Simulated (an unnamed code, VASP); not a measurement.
Two plane-wave programs on SiB2

```
CELL_PARAMETERS angstrom
3.10990 0.00000 0.00000
-1.55495 2.69325 0.00000
0.00000 0.00000 15.00000
ATOMIC_POSITIONS crystal
Si 0.00000 0.00000 0.51962
B 0.33333 0.66667 0.48038
B 0.66667 0.33333 0.48038
```

Change from the starting cell: species swapped into a sheet of the MB2-top type.

Alike in both runs: task single point; functional PBE; k mesh 6 × 6 × 1; occupations gaussian, width 0.1 eV; no spin polarisation.

|  | VASP | unnamed code |
| --- | --- | --- |
| version | VASP 6.6.1 | unnamed code |
| potentials or method | VASP PAW PBE potentials, release 64 (Si, B), cutoff 520 eV | scalar-relativistic, plane waves, PAW |
| valence electrons in the cell | 10 | 10 |

```tsv
	VASP	unnamed code	unnamed code less VASP
gap on the k mesh at the Fermi level (eV)	none	none	-
rms of the force components (eV/Å)	1.538	1.543	+0.0045
```

Atom by atom the forces differ by 0.004 eV/Å (rms over components). A gap of «none» marks a metal or a gap that the smearing closes. The unnamed code's warnings: slab cell height set.

The k mesh is coarse, so the values compare programs but aren't converged.

Time and hardware:

- unnamed code: 1.8 s of wall time on 1 thread of an Intel Xeon Platinum 8488C (Sapphire Rapids), started by `dft run input.yaml --threads 1 --pin off --max-ram 2048MiB --backend cpu --events-out ev --progress --plain --runs-dir out`.

Each run was timed once on a host shared with other jobs, which can slow it. A run may also have computed things that aren't shown. The unnamed code was a development build. These times show the scale of the cost.
